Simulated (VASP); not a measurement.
Input of a VASP 6.6.1 run:

INCAR

```
SYSTEM = WS2
  ALGO = Normal
  EDIFF = 1E-6
  ENCUT = 520
  GGA = PS
  GGA_COMPAT = .FALSE.
  ISIF = 2
  ISMEAR = 0
  LASPH = .TRUE.
  LCHARG = .FALSE.
  LMAXMIX = 4
  LORBIT = 11
  LORBMOM = .TRUE.
  LREAL = .FALSE.
  LSORBIT = .TRUE.
  LWAVE = .FALSE.
  MAGMOM = 0 0 0 0 0 0 0 0 0
  NBANDS = 39
  NELM = 150
  PREC = Accurate
  SIGMA = 0.01
```

File KPOINTS:

```
k-points
0
G
  8 8 8
  0 0 0
```

Contents of POSCAR:

```
WS2
1.0
    1.5738101422      0.9086397092      6.3702436132
   -1.5738101422      0.9086397092      6.3702436132
    0.0000000000     -1.8172794185      6.3702436132
W S
1 2
Direct
   -0.0006715184     -0.0006715184     -0.0006715184
    0.7479654172      0.7479654172      0.7479654172
    0.5840061012      0.5840061012      0.5840061012
```

Potentials or basis: VASP PAW PBE potentials, release 64 (W_sv, S).

Launch:

```sh
$ cat potpaw_PBE.64/W_sv/POTCAR potpaw_PBE.64/S/POTCAR > POTCAR
$ mpirun -np 1 vasp_ncl > vasp.out
```

Task: What does it give for the pressure?

Result: 0.3 GPa.

Task: Predict the largest force.

Result: 0.046 eV/Å.

Task: Estimate the net moment.

Result: 0.00 μB per cell.

Moments on the atoms (μB; x, y, z):
```
W   0.00 0.00 0.00
S   0.00 0.00 0.00
S   0.00 0.00 0.00
```

Caveat: the PAW data sets were made with another functional, which shifts forces and pressure a little.

Run time: the PBEsol single point with spin-orbit coupling behind this (3 atoms in its input) took 22 min of wall time on one MPI rank of Intel Xeon 6975P-C (Granite Rapids). The host was shared with other jobs, which can slow a run.
